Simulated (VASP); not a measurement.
# BiSb4 (R3m) in VASP: single point with PBE

Aim: the single point of BiSb4 with PBE.

Everything below comes from runs of VASP 6.6.1. Logs are shortened: lines on timing, memory, paths and dates and some standing lists are left out, and cuts for length are marked.

### Step 1. The cell of the first run

It takes space group R3m (No. 160, trigonal). The conventional cell has a = 6.011 Å, b = 6.011 Å, c = 17.068 Å, α = 90.00°, β = 90.00°, γ = 120.00°. Sb (site symmetry m) has 5 Sb at 3.00 to 3.14 Å and 1 Bi at 3.23 Å within 4.0 Å. Within 4.1 Å of Sb (site symmetry 3m) lie 3 Sb at 3.14 Å and 3 Bi at 3.49 Å. Within 4.3 Å of Bi (site symmetry 3m) lie 12 Sb at 3.23 to 4.22 Å.

The cell was generated, and may not be a known phase.

### Step 2. Single point, PBE

File INCAR:

```
SYSTEM = BiSb4
PREC = Accurate
ENCUT = 500
EDIFF = 1E-6
ISMEAR = 0
SIGMA = 0.2
LREAL = .False.
LASPH = .True.
NELM = 120
ALGO = Normal
ISIF = 2
LWAVE = .False.
LCHARG = .False.
GGA = PE
NBANDS = 26
GGA_COMPAT = .False.
```

File KPOINTS:

```
regular mesh
0
Gamma
  3 3 3
  0 0 0
```

File POSCAR:

```
BiSb4
1.0
    3.0055582174      1.7352598459      5.6894093043
   -3.0055582174      1.7352598459      5.6894093043
    0.0000000000     -3.4705196917      5.6894093043
Sb Bi
4 1
Direct
    0.9365249708      0.4373191083      0.9365249708
    0.9365249708      0.9365249708      0.4373191083
    0.4373191083      0.9365249708      0.9365249708
    0.6163785535      0.6163785535      0.6163785535
    0.2630051566      0.2630051566      0.2630051566
```

Potentials or basis: VASP PAW PBE potentials, release 64 (Sb, Bi_d).

On the command line:

```bash
$ cat potpaw_PBE.64/Sb/POTCAR potpaw_PBE.64/Bi_d/POTCAR > POTCAR
$ mpirun -np 1 vasp_std > vasp.out
```

OUTCAR:

```text
SYSTEM = BiSb4
   PREC = Accurate
   ENCUT = 500
   EDIFF = 1E-6
   ISMEAR = 0
   LREAL = .False.
   LASPH = .True.
   NELM = 120
   ISIF = 2
   GGA = PE

 ion  position               nearest neighbor table
   1  0.937  0.437  0.937-   2 3.00   3 3.00   2 3.01   3 3.01   4 3.14   5 3.23
   2  0.937  0.937  0.437-   1 3.00   3 3.00   3 3.01   1 3.01   4 3.14   5 3.23
   3  0.437  0.937  0.937-   2 3.00   1 3.00   2 3.01   1 3.01   4 3.14   5 3.23
   4  0.616  0.616  0.616-   1 3.14   3 3.14   2 3.14   5 3.49   5 3.49   5 3.49
   5  0.263  0.263  0.263-   1 3.23   3 3.23   2 3.23   4 3.49   4 3.49   4 3.49

  LATTYP: Found a trigonal (rhomboedric) cell.
 ALAT       =     6.6643743264
 COS(alpha) =     0.5932181945

  Lattice vectors:

 A1 = (   3.0055582174,   1.7352598459,   5.6894093043)
 A2 = (  -3.0055582174,   1.7352598459,   5.6894093043)
 A3 = (   0.0000000000,  -3.4705196917,   5.6894093043)

Analysis of symmetry for initial positions (statically):
=====================================================================
 Subroutine PRICEL returns:
 Original cell was already a primitive cell.

 Routine SETGRP: Setting up the symmetry group for a
 trigonal (rhombohedral) supercell.

 Subroutine GETGRP returns: Found  6 space group operations
 (whereof  6 operations were pure point group operations)
 out of a pool of 12 trial point group operations.

The static configuration has the point symmetry C_3v.

Analysis of symmetry for dynamics (positions and initial velocities):
=====================================================================
 Subroutine PRICEL returns:
 Original cell was already a primitive cell.

 Routine SETGRP: Setting up the symmetry group for a
 trigonal (rhombohedral) supercell.

 Subroutine GETGRP returns: Found  6 space group operations
 (whereof  6 operations were pure point group operations)
 out of a pool of 12 trial point group operations.

The dynamic configuration has the point symmetry C_3v.

 Subroutine INISYM returns: Found  6 space group operations
 (whereof  6 operations are pure point group operations),
 and found     1 'primitive' translations

----------------------------------------------------------------------------------------

                                     Primitive cell

  volume of cell :     178.0361

  direct lattice vectors                    reciprocal lattice vectors
     3.005558217  1.735259846  5.689409304     0.166358448  0.096047095  0.058588390
    -3.005558217  1.735259846  5.689409304    -0.166358448  0.096047095  0.058588390
     0.000000000 -3.470519692  5.689409304     0.000000000 -0.192094189  0.058588390

  length of vectors
     6.664374326  6.664374326  6.664374326     0.200830219  0.200830219  0.200830219

  position of ions in fractional coordinates (direct lattice)
     0.936524971  0.437319108  0.936524971
     0.936524971  0.936524971  0.437319108
     0.437319108  0.936524971  0.936524971
     0.616378553  0.616378553  0.616378553
     0.263005157  0.263005157  0.263005157

  ion indices of the primitive-cell ions
   primitive index   ion index
                 1           1
                 2           2
                 3           3
                 4           4
                 5           5

----------------------------------------------------------------------------------------

 KPOINTS: regular mesh

Automatic generation of k-mesh.
 Grid dimensions read from file:
 generate k-points for:    3    3    3

 Generating k-lattice:

  Cartesian coordinates                     Fractional coordinates (reciprocal lattice)
     0.055452816  0.032015698  0.019529463     0.333333333 -0.000000000  0.000000000
    -0.055452816  0.032015698  0.019529463    -0.000000000  0.333333333  0.000000000
     0.000000000 -0.064031396  0.019529463     0.000000000  0.000000000  0.333333333

  Length of vectors
     0.066943406  0.066943406  0.066943406

  Shift w.r.t. Gamma in fractional coordinates (k-lattice)
     0.000000000  0.000000000  0.000000000

 Subroutine IBZKPT returns following result:
 ===========================================

 Found      6 irreducible k-points:

 Following reciprocal coordinates:
            Coordinates               Weight
  0.000000  0.000000  0.000000      1.000000
  0.333333 -0.000000  0.000000      6.000000
  0.333333  0.333333  0.000000      6.000000
 -0.333333  0.333333  0.000000      6.000000
  0.333333  0.333333  0.333333      2.000000
 -0.333333  0.333333  0.333333      6.000000
   k-points           NKPTS =      6   k-points in BZ     NKDIM =      6   number of bands    NBANDS=     26
   number of dos      NEDOS =    301   number of ions     NIONS =      5
   total plane-waves  NPLWV = 125000
   dimension x,y,z NGX =    50 NGY =   50 NGZ =   50
   dimension x,y,z NGXF=   100 NGYF=  100 NGZF=  100
   ions per type =               4   1
   NGX,Y,Z   is equivalent  to a cutoff of  12.47, 12.47, 12.47 a.u.
   NGXF,Y,Z  is equivalent  to a cutoff of  24.95, 24.95, 24.95 a.u.
 SYSTEM =  BiSb4
   PREC   = accura    normal or accurate (medium, high low for compatibility)
   ISTART =      0    job   : 0-new  1-cont  2-samecut
   ICHARG =      2    charge: 1-file 2-atom 10-const
   ISPIN  =      1    spin polarized calculation?
   LNONCOLLINEAR =      F non collinear calculations
   LSORBIT =      F    spin-orbit coupling
   LASPH  =      T    aspherical Exc in radial PAW
   ENCUT  =  500.0 eV  36.75 Ry    6.06 a.u.  12.15 12.15 12.15*2*pi/ulx,y,z
   NELM   =    120;   NELMIN=  2; NELMDL= -5     # of ELM steps
   EDIFF  = 0.1E-05   stopping-criterion for ELM
   LREAL  =      F    real-space projection
   EDIFFG = 0.1E-04   stopping-criterion for IOM
   NSW    =      0    number of steps for IOM
   IBRION =     -1    ionic relax: 0-MD 1-quasi-New 2-CG
   NFREE  =      0    steps in history (QN), initial steepest desc. (CG)
   ISIF   =      2    stress and relaxation
   ISYM   =      2    0-nonsym 1-usesym 2-fastsym
   POTIM  = 0.5000    time-step for ionic-motion
   TEBEG  =    0.0;   TEEND  =   0.0 temperature during run
   PSTRESS=    0.0 pullay stress
   NELECT =      35.0000    total number of electrons
   NUPDOWN=      -1.0000    fix difference up-down
   EMIN   =  10.00;   EMAX   =-10.00  energy-range for DOS
   EFERMI =   0.00;   METHOD = LEGACY
   ISMEAR =     0;   SIGMA  =   0.20  broadening in eV -4-tet -1-fermi 0-gaus
   EFERMI_NEDOS =   21; number of points for ismear=-14 and -15
   IALGO  =     38    algorithm
   IMIX   =      4    mixing-type and parameters
     AMIX     =   0.40;   BMIX     =  1.00
     AMIX_MAG =   1.60;   BMIX_MAG =  1.00
  volume/ion in A,a.u.               =      35.61       240.29
  Fermi-wavevector in a.u.,A,eV,Ry     =   0.951908  1.798845 12.328622  0.906128
  Thomas-Fermi vector in A             =   2.080421
   LORBIT       =      0    0 simple, 1 ext, 2 COOP (PROOUT), +10 PAW based schemes
   GGA     = PE    functional components
   LHFCALC =     F    Hartree Fock is set to
   AEXX    =    0.0000 exact exchange contribution
   IVDW    =     0    specifies the selected vdW correction
   LEPSILON=     F    determine dielectric tensor
   LRPA    =     F    only Hartree local field effects (RPA)
 non-spin polarized calculation
 Gauss-broadening in eV      SIGMA  =   0.20
  energy-cutoff  :      500.00
  volume of cell :      178.04
 maximum number of plane-waves:      4541
 NGX is ok and might be reduce to    50

 number of electron      35.0000002 magnetization

 Free energy of the ion-electron system (eV)
  ---------------------------------------------------
  ext. energy  EPLUGINS =         0.00000000
  ---------------------------------------------------
  free energy    TOTEN  =       -19.39391444 eV

  energy without entropy =      -19.34381192  energy(sigma->0) =      -19.36886318

 E-fermi :   5.6063     XC(G=0):  -8.8426

 val. band max:        5.5714224414   @ k =  -0.3333   0.3333   0.0000
 cond. band min:       5.6618165057   @ k =   0.3333   0.3333   0.3333
 fundamental gap:      0.0903940643
 Fermi energy:         5.6062599339

 k-point     1 :       0.0000    0.0000    0.0000
  band No.  band energies     occupation
      1     -17.3812      2.00000
      2     -17.3761      2.00000
      3     -17.3761      2.00000
      4     -17.3680      2.00000
      5     -17.3680      2.00000
      6      -6.9777      2.00000
[... 18 lines left out ...]
     25      10.2596      0.00000
     26      11.2832      0.00000

 k-point     2 :       0.3333   -0.0000    0.0000
  band No.  band energies     occupation
      1     -17.3810      2.00000
      2     -17.3761      2.00000
      3     -17.3761      2.00000
      4     -17.3680      2.00000
      5     -17.3678      2.00000
      6      -6.4715      2.00000
[... 18 lines left out ...]
     25       9.7892      0.00000
     26      10.9029      0.00000

 k-point     3 :       0.3333    0.3333    0.0000
  band No.  band energies     occupation
      1     -17.3810      2.00000
      2     -17.3762      2.00000
      3     -17.3760      2.00000
      4     -17.3680      2.00000
      5     -17.3677      2.00000
      6      -6.4122      2.00000
[... 18 lines left out ...]
     25      10.3072      0.00000
     26      10.6753      0.00000

 k-point     4 :      -0.3333    0.3333    0.0000
  band No.  band energies     occupation
      1     -17.3809      2.00000
      2     -17.3762      2.00000
      3     -17.3761      2.00000
      4     -17.3680      2.00000
      5     -17.3677      2.00000
      6      -5.8926      2.00000
[... 18 lines left out ...]
     25       8.7972      0.00000
     26      10.1087      0.00000

 k-point     5 :       0.3333    0.3333    0.3333
  band No.  band energies     occupation
      1     -17.3811      2.00000
      2     -17.3760      2.00000
      3     -17.3760      2.00000
      4     -17.3680      2.00000
      5     -17.3680      2.00000
      6      -6.6700      2.00000
[... 18 lines left out ...]
     25      10.1679      0.00000
     26      10.6286      0.00000

 k-point     6 :      -0.3333    0.3333    0.3333
  band No.  band energies     occupation
      1     -17.3809      2.00000
      2     -17.3761      2.00000
      3     -17.3760      2.00000
      4     -17.3680      2.00000
      5     -17.3678      2.00000
      6      -6.1309      2.00000
[... 18 lines left out ...]
     25      10.3164      0.00000
     26      10.7656      0.00000

------------------------ aborting loop because EDIFF is reached ----------------------------------------

  FORCE on cell =-STRESS in cart. coord.  units (eV):
  Direction    XX          YY          ZZ          XY          YZ          ZX
  --------------------------------------------------------------------------------------
  -------------------------------------------------------------------------------------
  Total       -0.2152232     -0.2152232     -0.1479754     -0.0000000     -0.0000000      0.0000000
  in kB       -1.9368304     -1.9368304     -1.3316562     -0.0000000     -0.0000000      0.0000000
  external PRESSURE =      -1.7351057 kB  Pullay stress =       0.0000000 kB

 VOLUME and BASIS-vectors are now :
 -----------------------------------------------------------------------------
  energy-cutoff  :      500.00
  volume of cell :      178.04
      direct lattice vectors                 reciprocal lattice vectors
     3.005558217  1.735259846  5.689409304     0.166358448  0.096047095  0.058588390
    -3.005558217  1.735259846  5.689409304    -0.166358448  0.096047095  0.058588390
     0.000000000 -3.470519692  5.689409304     0.000000000 -0.192094189  0.058588390

 POSITION                                       TOTAL-FORCE (eV/Angst)
 -----------------------------------------------------------------------------------
      1.50039     -0.86625     13.14464         0.014753     -0.008518     -0.006723
      0.00000      1.73250     13.14464         0.000000      0.017035     -0.006723
     -1.50039     -0.86625     13.14464        -0.014753     -0.008518     -0.006723
      0.00000      0.00000     10.52049         0.000000      0.000000      0.017232
      0.00000      0.00000      4.48903         0.000000      0.000000      0.002936
 -----------------------------------------------------------------------------------
    total drift:                               -0.000000      0.000000      0.000623

  FREE ENERGIE OF THE ION-ELECTRON SYSTEM (eV)
  ---------------------------------------------------
  free  energy   TOTEN  =       -19.3939144442 eV

  energy  without entropy=      -19.3438119150  energy(sigma->0) =      -19.36886318
```

It took 44 s on 1 thread of Intel Xeon 8481C, shared host; peak memory 0.35 GiB.

What came out:

```
Free energy            : -19.3939 eV
Pressure               : -0.2 GPa
Largest force          : 0.018 eV/Å
Band gap on the k mesh : zero (an odd number of electrons rules out a gap without spin polarisation)
```

Forces in eV/Å, atoms in the order of the input:
```
Sb   0.015 -0.009 -0.007
Sb   0.000  0.017 -0.007
Sb  -0.015 -0.009 -0.007
Sb   0.000  0.000  0.017
Bi   0.000  0.000  0.003
```

Caveat: the k points lie up to 0.42 Å⁻¹ apart, too coarse for converged energies and pressures of a metal; spin-orbit coupling is left out, which moves the levels of the heavy elements; an odd number of electrons without spin polarisation forces a metal; a magnetic or distorted state may lie lower.

The gap in the log of VASP goes by the Fermi energy; the results here count the filled bands.